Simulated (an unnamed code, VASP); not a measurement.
## MoS2: VASP beside the unnamed code

Contents of INCAR:

```
SYSTEM = MoS2
PREC = Accurate
ENCUT = 400
EDIFF = 1E-6
ISMEAR = -4
SIGMA = 0.05
LREAL = .FALSE.
LASPH = .TRUE.
NELM = 120
ALGO = Normal
ISIF = 2
LWAVE = .FALSE.
LCHARG = .FALSE.
LDIPOL = .TRUE.
IDIPOL = 3
DIPOL = 0.5 0.5 0.389
GGA = PE
IVDW = 12
NBANDS = 35
GGA_COMPAT = .FALSE.
NELMDL = -8
```

File KPOINTS:

```
regular mesh
0
G
  9 9 1
  0 0 0
```

File POSCAR:

```
MoS2
1.0
    3.1540344390      0.0000000000      0.0000000000
   -1.5770172195      2.7314739486      0.0000000000
    0.0000000000      0.0000000000     23.7698274688
Mo S
2 4
Direct
    0.0000000000      0.0000000000      0.2552587677
    0.6666666667      1.3333333333      0.5234522892
    0.3333333333      0.6666666667      0.3212018995
    0.3333333333      0.6666666667      0.1893156358
    0.3333333333      0.6666666667      0.5893954210
    0.3333333333      0.6666666667      0.4575091573
```

Input for the unnamed code:

```yaml
crystal:
  lattice:
    - [3.154034439, 0.0, 0.0]
    - [-1.5770172195, 2.7314739486, 0.0]
    - [0.0, 0.0, 23.7698274688]
  atoms:
    - { symbol: Mo, position: [0.0, 0.0, 0.2552587677] }
    - { symbol: S, position: [0.3333333333, 0.6666666667, 0.3212018995] }
    - { symbol: S, position: [0.3333333333, 0.6666666667, 0.1893156358] }
    - { symbol: Mo, position: [0.6666666667, 1.3333333333, 0.5234522892] }
    - { symbol: S, position: [0.3333333333, 0.6666666667, 0.589395421] }
    - { symbol: S, position: [0.3333333333, 0.6666666667, 0.4575091573] }
kpoints:
  mp_grid: { grid: [9, 9, 1] }
hamiltonian:
  xc: pbe
  pseudopotentials: { kind: paw, paw: { folder: soft_1 } }
  dispersion: d3bj
scf:
  occupations: { method: tetrahedron_uncorrected }
  n_extra_bands: 32
  lower_state_search: standard
output:
  forces: true
  eigenvalues: true
efield:
  axis: 3
  dipole_correction: true
  ramp_width: 0.04
```

Alike in both runs: task single point; functional PBE; dispersion D3(BJ); k mesh 9 × 9 × 1; no spin polarisation.

|  | VASP | unnamed code |
| --- | --- | --- |
| version | VASP 6.6.1 | unnamed code |
| potentials or method | VASP PAW PBE potentials, release 64 (Mo_sv, S) | scalar-relativistic, plane waves, PAW |
| plane-wave cutoff (eV) | 400 | 420 |
| occupations | tetrahedron | tetrahedron-uncorrected |
| valence electrons in the cell | 52 | 52 |

The unnamed code gave:

| Property | Result |
| --- | --- |
| gap on the k mesh at the Fermi level (eV) | 1.38 |
| rms of the force components (eV/Å) | 0.061 |

Question: Estimate VASP's values.

Answer: gap on the k mesh at the Fermi level (eV): 1.40; rms of the force components (eV/Å): 0.064.

The unnamed code's warnings: band table not solved further.

Cost of the runs:

|  | VASP | unnamed code |
| --- | --- | --- |
| wall time | not given | 18 s |
| run on | 1 core | 1 thread |
| processor | Intel Xeon 8259CL | Arm Neoverse V1 |
| launch command | `mpirun -np 1 vasp_std > vasp.out` | `dft run input.yaml --threads 1 --pin off --max-ram 3072MiB --backend cpu --events-out ev --progress --plain --runs-dir out` |

Each run was timed once on a shared host, so it is rough. A time includes anything else that the run computed. The unnamed code was a development build. These times show the scale of the cost.
